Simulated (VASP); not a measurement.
**Sn3Se: single point with PBEsol**

Sn3Se:

```
CELL_PARAMETERS angstrom
0.00000 3.65819 3.93255
3.65819 0.00000 3.93255
3.65819 3.65819 0.00000
ATOMIC_POSITIONS crystal
Sn 0.25000 0.25000 0.25000
Sn 0.75000 0.75000 0.75000
Sn 0.50000 0.50000 0.50000
Se 0.00000 0.00000 0.00000
```

This cell differs from its parent crystal: strain +0.0750 x Voigt [0, 0, 1, 0, 0, 0].

- Program: VASP 6.6.1
- Task: single point
- Functional: PBEsol
- Potentials or basis: VASP PAW PBE potentials, release 64 (Sn_d, Se)
- Cutoff: 520 eV
- k mesh: 12 × 12 × 12
- Occupations: gaussian, width 0.15 eV
- Spin: no spin polarisation
- Dipole correction: no
- Further INCAR settings: ALGO = Normal; EDIFF = 1e-06; NBANDS = 32

```yaml
Pressure: -3.5 GPa
Band_gap_on_the_k_mesh: zero (bands 24 and 25 overlap by 2.13 eV)
```

Stress tensor (GPa, compression positive):
```
-3.40  0.00  0.00
 0.00 -3.40  0.00
 0.00  0.00 -3.64
```

Levels at points of the mesh, in eV from the Fermi level:
```tsv
k point	band 22	band 23	band 24	band 25	band 26	band 27
(0.00, 0.00, 0.00)	-2.86	-1.41	-1.41	-1.05	-1.01	-0.22
(0.50, 0.00, 0.00)	-2.27	-1.97	-0.89	0.32	1.84	2.32
(0.50, 0.50, 0.00)	-0.37	0.53	0.53	1.37	2.93	2.93
(0.50, 0.00, 0.50)	-0.43	-0.02	0.59	0.83	2.01	3.13
```

It took 9.9 min on 1 thread of Intel Xeon 8259CL, on a shared host, peak memory 0.58 GiB.

Caveat: the cell differs from its parent crystal (strain +0.0750 x Voigt [0, 0, 1, 0, 0, 0]); the cell stands under tension; the PAW data sets were made with another functional, which shifts forces and pressure a little; spin-orbit coupling is left out, which moves the levels of the heavy elements.
